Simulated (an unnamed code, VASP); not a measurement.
**Tl: VASP beside the unnamed code**

File INCAR:

```
ALGO = Fast
EDIFF = 1E-6
ENCUT = 520
GGA = PE
ISIF = 2
ISMEAR = 0
IVDW = 12
LASPH = True
LCHARG = True
LELF = True
LREAL = False
LVHAR = True
LWAVE = False
NBANDS = 12
NELM = 100
PREC = Accurate
SIGMA = 0.15
```

Contents of KPOINTS:

```
k-points
0
Gamma
  20 20 20
```

POSCAR

```
Tl
1.0
   -2.1085990240      2.1085990240      1.6447072387
    2.1085990240     -2.1085990240      1.6447072387
    2.1085990240      2.1085990240     -1.6447072387
Tl
1
Direct
    0.0000000000      0.0000000000      0.0000000000
```

Input for the unnamed code:

```yaml
crystal:
  lattice:
    - [-2.108599024, 2.108599024, 1.6447072387]
    - [2.108599024, -2.108599024, 1.6447072387]
    - [2.108599024, 2.108599024, -1.6447072387]
  atoms:
    - { symbol: Tl, position: [0.0, 0.0, 0.0] }
basis:
  ecutwfc: 420
kpoints:
  mp_grid: { grid: [20, 20, 20] }
hamiltonian:
  xc: pbe
  dispersion: d3bj
scf:
  occupations: { method: gaussian, width: 0.15 }
output:
  forces: true
  stress: true
  eigenvalues: true
```

Alike in both runs: task single point; functional PBE; dispersion D3(BJ); k mesh 20 × 20 × 20; occupations gaussian, width 0.15 eV; no spin polarisation.

```csv
,VASP,unnamed code
version,VASP 6.6.1,unnamed code
potentials or method,"VASP PAW PBE potentials, release 64 (Tl_d)","scalar-relativistic, plane waves, PAW"
plane-wave cutoff (eV),520,420
valence electrons in the cell,13,13
```

```tsv
	VASP	unnamed code	unnamed code less VASP
gap on the k mesh at the Fermi level (eV)	none	none	-
pressure (GPa)	0.8	0.8	+0.05
traceless stress, the component that is largest in VASP (GPa)	2.09	2.09	-0.001
```

A gap of «none» marks a metal or a gap that the smearing closes.

Neither program's run includes spin-orbit coupling.
